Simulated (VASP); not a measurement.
# SiC (F-43m) in VASP: notebook

The runs below take SiC through single point, with PBEsol.

Program: VASP 6.6.1. These are calculated values, not measurements. Logs are shortened: lines on timing, memory, paths and dates and some standing lists are left out, and cuts for length are marked.

**1. The cell of the first run**

The structure is cubic, space group F-43m (No. 216). The conventional cell has a = 4.268 Å, b = 4.268 Å, c = 4.268 Å, α = 90.00°, β = 90.00°, γ = 90.00°. Within 2.5 Å of Si (site symmetry -43m) lie 4 C at 1.85 Å. C (site symmetry -43m) has 4 Si at 1.85 Å within 2.5 Å.

**2. Single point, PBEsol (9.72 Å³/atom)**

The input, INCAR:

```
  PREC = Accurate
  ENCUT = 600
  EDIFF = 1E-6
  ISMEAR = 0
  SIGMA = 0.02
  LREAL = F
  LASPH = T
  NELM = 120
  ALGO = Normal
  ISIF = 2
  LWAVE = F
  LCHARG = F
  GGA = PS
  NBANDS = 11
  GGA_COMPAT = F
```

The input, KPOINTS:

```
regular mesh
0
Gamma
  10 10 10
```

The input, POSCAR:

```
SiC
1.0
    0.0000000000      2.1339502959      2.1339502959
    2.1339502959      0.0000000000      2.1339502959
    2.1339502959      2.1339502959      0.0000000000
Si C
1 1
Direct
    0.0000000000      0.0000000000      0.0000000000
    0.2500000000      0.2500000000      0.2500000000
```

Potentials or basis: VASP PAW PBE potentials, release 64 (Si, C).

On the command line:

```console
$ cat potpaw_PBE.64/Si/POTCAR potpaw_PBE.64/C/POTCAR > POTCAR
$ mpirun -np 1 vasp_std > vasp.out
```

OUTCAR:

```text
PREC = Accurate
   ENCUT = 600
   EDIFF = 1E-6
   ISMEAR = 0
   LREAL = F
   LASPH = T
   NELM = 120
   ISIF = 2
   GGA = PS

 ion  position               nearest neighbor table
   1  0.000  0.000  0.000-   2 1.85   2 1.85   2 1.85   2 1.85
   2  0.250  0.250  0.250-   1 1.85   1 1.85   1 1.85   1 1.85

  LATTYP: Found a face centered cubic cell.
 ALAT       =     4.2679005918

  Lattice vectors:

 A1 = (   0.0000000000,   2.1339502959,   2.1339502959)
 A2 = (   2.1339502959,   0.0000000000,   2.1339502959)
 A3 = (   2.1339502959,   2.1339502959,   0.0000000000)

Analysis of symmetry for initial positions (statically):
=====================================================================
 Subroutine PRICEL returns:
 Original cell was already a primitive cell.

 Routine SETGRP: Setting up the symmetry group for a
 face centered cubic supercell.

 Subroutine GETGRP returns: Found 24 space group operations
 (whereof 24 operations were pure point group operations)
 out of a pool of 48 trial point group operations.

The static configuration has the point symmetry T_d .

Analysis of symmetry for dynamics (positions and initial velocities):
=====================================================================
 Subroutine PRICEL returns:
 Original cell was already a primitive cell.

 Routine SETGRP: Setting up the symmetry group for a
 face centered cubic supercell.

 Subroutine GETGRP returns: Found 24 space group operations
 (whereof 24 operations were pure point group operations)
 out of a pool of 48 trial point group operations.

The dynamic configuration has the point symmetry T_d .

 Subroutine INISYM returns: Found 24 space group operations
 (whereof 24 operations are pure point group operations),
 and found     1 'primitive' translations

----------------------------------------------------------------------------------------

                                     Primitive cell

  volume of cell :      19.4349

  direct lattice vectors                    reciprocal lattice vectors
     0.000000000  2.133950296  2.133950296    -0.234307238  0.234307238  0.234307238
     2.133950296  0.000000000  2.133950296     0.234307238 -0.234307238  0.234307238
     2.133950296  2.133950296  0.000000000     0.234307238  0.234307238 -0.234307238

  length of vectors
     3.017861450  3.017861450  3.017861450     0.405832041  0.405832041  0.405832041

  position of ions in fractional coordinates (direct lattice)
     0.000000000  0.000000000  0.000000000
     0.250000000  0.250000000  0.250000000

  ion indices of the primitive-cell ions
   primitive index   ion index
                 1           1
                 2           2

----------------------------------------------------------------------------------------

 KPOINTS: regular mesh

Automatic generation of k-mesh.
 Grid dimensions read from file:
 generate k-points for:   10   10   10

 Generating k-lattice:

  Cartesian coordinates                     Fractional coordinates (reciprocal lattice)
    -0.023430724  0.023430724  0.023430724     0.100000000  0.000000000  0.000000000
     0.023430724 -0.023430724  0.023430724     0.000000000  0.100000000  0.000000000
     0.023430724  0.023430724 -0.023430724     0.000000000  0.000000000  0.100000000

  Length of vectors
     0.040583204  0.040583204  0.040583204

  Shift w.r.t. Gamma in fractional coordinates (k-lattice)
     0.000000000  0.000000000  0.000000000

 Subroutine IBZKPT returns following result:
 ===========================================

 Found     47 irreducible k-points:

 Following reciprocal coordinates:
            Coordinates               Weight
  0.000000  0.000000  0.000000      1.000000
  0.100000  0.000000  0.000000      8.000000
  0.200000  0.000000  0.000000      8.000000
  0.300000  0.000000  0.000000      8.000000
  0.400000  0.000000  0.000000      8.000000
  0.500000  0.000000  0.000000      4.000000
[... 16 lines left out ...]
  0.300000  0.300000  0.000000      6.000000
  0.400000  0.300000  0.000000     24.000000
 [... further k-points ...]
   k-points           NKPTS =     47   k-points in BZ     NKDIM =     47   number of bands    NBANDS=     11
   number of dos      NEDOS =    301   number of ions     NIONS =      2
   total plane-waves  NPLWV =  13824
   dimension x,y,z NGX =    24 NGY =   24 NGZ =   24
   dimension x,y,z NGXF=    48 NGYF=   48 NGZF=   48
   ions per type =               1   1
   NGX,Y,Z   is equivalent  to a cutoff of  13.22, 13.22, 13.22 a.u.
   NGXF,Y,Z  is equivalent  to a cutoff of  26.44, 26.44, 26.44 a.u.
 SYSTEM =  unknown system
   PREC   = accura    normal or accurate (medium, high low for compatibility)
   ISTART =      0    job   : 0-new  1-cont  2-samecut
   ICHARG =      2    charge: 1-file 2-atom 10-const
   ISPIN  =      1    spin polarized calculation?
   LNONCOLLINEAR =      F non collinear calculations
   LSORBIT =      F    spin-orbit coupling
   LASPH  =      T    aspherical Exc in radial PAW
   ENCUT  =  600.0 eV  44.10 Ry    6.64 a.u.   6.03  6.03  6.03*2*pi/ulx,y,z
   NELM   =    120;   NELMIN=  2; NELMDL= -5     # of ELM steps
   EDIFF  = 0.1E-05   stopping-criterion for ELM
   LREAL  =      F    real-space projection
   EDIFFG = 0.1E-04   stopping-criterion for IOM
   NSW    =      0    number of steps for IOM
   IBRION =     -1    ionic relax: 0-MD 1-quasi-New 2-CG
   NFREE  =      0    steps in history (QN), initial steepest desc. (CG)
   ISIF   =      2    stress and relaxation
   ISYM   =      2    0-nonsym 1-usesym 2-fastsym
   POTIM  = 0.5000    time-step for ionic-motion
   TEBEG  =    0.0;   TEEND  =   0.0 temperature during run
   PSTRESS=    0.0 pullay stress
   NELECT =       8.0000    total number of electrons
   NUPDOWN=      -1.0000    fix difference up-down
   EMIN   =  10.00;   EMAX   =-10.00  energy-range for DOS
   EFERMI =   0.00;   METHOD = LEGACY
   ISMEAR =     0;   SIGMA  =   0.02  broadening in eV -4-tet -1-fermi 0-gaus
   EFERMI_NEDOS =   21; number of points for ismear=-14 and -15
   IALGO  =     38    algorithm
   IMIX   =      4    mixing-type and parameters
     AMIX     =   0.40;   BMIX     =  1.00
     AMIX_MAG =   1.60;   BMIX_MAG =  1.00
  volume/ion in A,a.u.               =       9.72        65.58
  Fermi-wavevector in a.u.,A,eV,Ry     =   1.217803  2.301315 20.178055  1.483045
  Thomas-Fermi vector in A             =   2.353111
   LORBIT       =      0    0 simple, 1 ext, 2 COOP (PROOUT), +10 PAW based schemes
   GGA     = PS    functional components
   LHFCALC =     F    Hartree Fock is set to
   AEXX    =    0.0000 exact exchange contribution
   IVDW    =     0    specifies the selected vdW correction
   LEPSILON=     F    determine dielectric tensor
   LRPA    =     F    only Hartree local field effects (RPA)
 non-spin polarized calculation
 Gauss-broadening in eV      SIGMA  =   0.02
  energy-cutoff  :      600.00
  volume of cell :       19.43
 maximum number of plane-waves:       662
   NGX = 13   NGY = 13   NGZ = 13

 number of electron       7.9999999 magnetization

 Free energy of the ion-electron system (eV)
  ---------------------------------------------------
  ext. energy  EPLUGINS =         0.00000000
  ---------------------------------------------------
  free energy    TOTEN  =       -15.85612941 eV

  energy without entropy =      -15.85612941  energy(sigma->0) =      -15.85612941

 E-fermi :   8.9058     XC(G=0): -11.7768

 val. band max:        8.7747781521   @ k =   0.0000   0.0000   0.0000
 cond. band min:       9.9498078721   @ k =   0.5000   0.5000   0.0000
 fundamental gap:      1.1750297200
 Fermi energy:         8.9058476777

 k-point     1 :       0.0000    0.0000    0.0000
  band No.  band energies     occupation
      1      -7.1508      2.00000
      2       8.7748      2.00000
      3       8.7748      2.00000
      4       8.7748      2.00000
      5      15.6951      0.00000
      6      16.4636      0.00000
      7      16.4636      0.00000
      8      16.4636      0.00000
      9      23.6067      0.00000
     10      23.6067      0.00000
     11      26.0257      0.00000

 k-point     2 :       0.1000    0.0000    0.0000
  band No.  band energies     occupation
      1      -6.9448      2.00000
      2       7.7501      2.00000
      3       8.6387      2.00000
      4       8.6387      2.00000
      5      15.8349      0.00000
      6      16.7169      0.00000
      7      16.7169      0.00000
      8      16.8498      0.00000
      9      22.5774      0.00000
     10      22.5774      0.00000
     11      25.3946      0.00000

 k-point     3 :       0.2000    0.0000    0.0000
  band No.  band energies     occupation
      1      -6.3348      2.00000
      2       5.5600      2.00000
      3       8.3265      2.00000
      4       8.3265      2.00000
      5      15.4720      0.00000
      6      17.0573      0.00000
      7      17.0573      0.00000
      8      18.0900      0.00000
      9      21.8901      0.00000
     10      21.8901      0.00000
     11      24.4924      0.00000

 k-point     4 :       0.3000    0.0000    0.0000
  band No.  band energies     occupation
      1      -5.3541      2.00000
      2       3.1427      2.00000
      3       8.0054      2.00000
      4       8.0054      2.00000
      5      15.0673      0.00000
      6      16.8194      0.00000
      7      16.8194      0.00000
      8      18.9363      0.00000
      9      22.8259      0.00000
     10      22.8259      0.00000
     11      24.3528      0.00000

 k-point     5 :       0.4000    0.0000    0.0000
  band No.  band energies     occupation
      1      -4.1228      2.00000
      2       0.9654      2.00000
      3       7.7837      2.00000
      4       7.7837      2.00000
      5      14.8093      0.00000
      6      16.3638      0.00000
      7      16.3638      0.00000
      8      19.0799      0.00000
      9      24.8963      0.00000
     10      24.8963      0.00000
     11      25.0730      0.00000
[... 211 lines left out ...]
 k-point    21 :      -0.3000    0.2000    0.0000
  band No.  band energies     occupation
      1      -3.8907      2.00000
      2       2.1427      2.00000
      3       4.8041      2.00000
      4       7.5771      2.00000
      5      14.4824      0.00000
      6      17.4671      0.00000
      7      17.8208      0.00000
      8      19.6185      0.00000
      9      21.8104      0.00000
     10      24.7929      0.00000
     11      28.4517      0.00000

 k-point    22 :      -0.2000    0.2000    0.0000
  band No.  band energies     occupation
      1      -5.0264      2.00000
      2       3.8576      2.00000
      3       5.4037      2.00000
      4       8.1272      2.00000
      5      15.5573      0.00000
      6      17.2394      0.00000
      7      17.4935      0.00000
      8      18.4171      0.00000
      9      20.4782      0.00000
     10      24.7253      0.00000
     11      28.5093      0.00000

 k-point    23 :       0.3000    0.3000    0.0000
  band No.  band energies     occupation
      1      -4.7488      2.00000
      2       4.3983      2.00000
      3       6.3037      2.00000
      4       6.3037      2.00000
      5      11.9304      0.00000
      6      14.5109      0.00000
      7      20.8708      0.00000
      8      20.8708      0.00000
      9      21.8692      0.00000
     10      26.3094      0.00000
     11      31.0998      0.00000

 k-point    24 :       0.4000    0.3000    0.0000
  band No.  band energies     occupation
      1      -3.8228      2.00000
      2       3.1149      2.00000
      3       5.4661      2.00000
      4       6.0309      2.00000
      5      11.5767      0.00000
      6      14.5496      0.00000
      7      21.0174      0.00000
      8      21.2385      0.00000
      9      23.2108      0.00000
     10      27.3811      0.00000
     11      30.8987      0.00000

 [... further k-points ...]
[... 5 lines left out ...]
  --------------------------------------------------------------------------------------
  -------------------------------------------------------------------------------------
  Total        1.9077343      1.9077343      1.9077343     -0.0000000     -0.0000000     -0.0000000
  in kB      157.2698863    157.2698863    157.2698863     -0.0000000     -0.0000000     -0.0000000
  external PRESSURE =     157.2698863 kB  Pullay stress =       0.0000000 kB

 VOLUME and BASIS-vectors are now :
 -----------------------------------------------------------------------------
  energy-cutoff  :      600.00
  volume of cell :       19.43
      direct lattice vectors                 reciprocal lattice vectors
     0.000000000  2.133950296  2.133950296    -0.234307238  0.234307238  0.234307238
     2.133950296  0.000000000  2.133950296     0.234307238 -0.234307238  0.234307238
     2.133950296  2.133950296  0.000000000     0.234307238  0.234307238 -0.234307238

 POSITION                                       TOTAL-FORCE (eV/Angst)
 -----------------------------------------------------------------------------------
      0.00000      0.00000      0.00000        -0.000000     -0.000000     -0.000000
      1.06698      1.06698      1.06698         0.000000      0.000000      0.000000
 -----------------------------------------------------------------------------------
    total drift:                                0.000000      0.000000      0.000000

  FREE ENERGIE OF THE ION-ELECTRON SYSTEM (eV)
  ---------------------------------------------------
  free  energy   TOTEN  =       -15.8561294116 eV

  energy  without entropy=      -15.8561294116  energy(sigma->0) =      -15.85612941
```

Run time: 6.4 s. Hardware: 1 thread of Intel Xeon Platinum 8259CL at 2.50GHz (Skylake/Cascade Lake), shared host; peak memory 0.13 GiB.

Results:

```yaml
Free_energy: -15.8561 eV
Pressure: 15.7 GPa
Band_gap_on_the_k_mesh: 1.18 eV (least direct gap 4.51 eV)
```

Caveat: the cell stands under pressure; the PAW data sets were made with another functional, which shifts forces and pressure a little.

**3. Single point, PBEsol (9.41 Å³/atom)**

This run uses another cell than the first one, of 9.41 Å³/atom.

INCAR is that of step 2.

KPOINTS is that of step 2.

The input, POSCAR:

```
SiC
1.0
    0.0000000000      2.1110028153      2.1110028153
    2.1110028153      0.0000000000      2.1110028153
    2.1110028153      2.1110028153      0.0000000000
Si C
1 1
Direct
    0.0000000000      0.0000000000      0.0000000000
    0.2500000000      0.2500000000      0.2500000000
```

Potentials or basis: VASP PAW PBE potentials, release 64 (Si, C).

On the command line:

```console
$ cat potpaw_PBE.64/Si/POTCAR potpaw_PBE.64/C/POTCAR > POTCAR
$ mpirun -np 1 vasp_std > vasp.out
```

Wall time 6.2 s (1 thread of Intel Xeon Platinum 8259CL at 2.50GHz (Skylake/Cascade Lake), shared host); peak memory 0.13 GiB.

It converged, with:

```
Free energy            : -15.7765 eV
Pressure               : 25.4 GPa
Band gap on the k mesh : 1.14 eV (least direct gap 4.54 eV)
```

Levels at points of the mesh, in eV from the valence-band top:
```
           k point  band 1  band 2  band 3  band 4  band 5  band 6  band 7  band 8
(0.00, 0.00, 0.00)  -16.19    0.00    0.00    0.00    7.30    7.93    7.93    7.93
(0.50, 0.00, 0.00)  -12.22   -9.14   -1.07   -1.07    6.25    7.53    7.53   10.44
(0.50, 0.50, 0.00)  -10.66   -8.15   -3.39   -3.39    1.14    4.54   15.08   15.08
```

Caveat: the cell stands under pressure; the PAW data sets were made with another functional, which shifts forces and pressure a little. Expect the measured gap to be larger: semilocal functionals such as PBEsol lack the derivative discontinuity.
